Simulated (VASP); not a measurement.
A run of VASP 6.6.1:

File INCAR:

```
PREC = Accurate
ENCUT = 520
EDIFF = 1E-6
ISMEAR = 0
SIGMA = 0.1
LREAL = False
LASPH = True
NELM = 100
ALGO = Normal
ISIF = 2
LWAVE = False
LCHARG = True
GGA = PE
LELF = True
LVHAR = True
NBANDS = 22
```

File KPOINTS:

```
regular mesh
0
Gamma
  10 10 14
```

POSCAR

```
CaZrB2
1.0
    4.4178645923      0.0000000000      0.0000000000
    0.0000000000      4.4178645923      0.0000000000
    0.0000000000      0.0000000000      3.1649977507
Ca Zr B
1 1 2
Direct
    0.5000000000      0.5000000000      0.2479396496
    0.0000000000      0.0000000000      0.4740953322
    0.5000000000      0.0000000000      0.8008147991
    0.0000000000      0.5000000000      0.8008147991
```

Potentials or basis: VASP PAW PBE potentials, release 64 (Ca_sv, Zr_sv, B).

Launch:

```sh
$ cat potpaw_PBE.64/Ca_sv/POTCAR potpaw_PBE.64/Zr_sv/POTCAR potpaw_PBE.64/B/POTCAR > POTCAR
$ mpirun -np 1 vasp_std > vasp.out
```

Hardware: 1 thread of Intel(R) Xeon(R) Platinum 8259CL CPU @ 2.50GHz (Skylake/Cascade Lake), on a shared host.

**Question.** How long does it take, and how much memory?

**Answer.** Wall time 2.9 min on 1 thread of Intel(R) Xeon(R) Platinum 8259CL CPU @ 2.50GHz (Skylake/Cascade Lake), on a shared host, peak memory 0.37 GiB. Counts: scf iterations 13, k points 168.
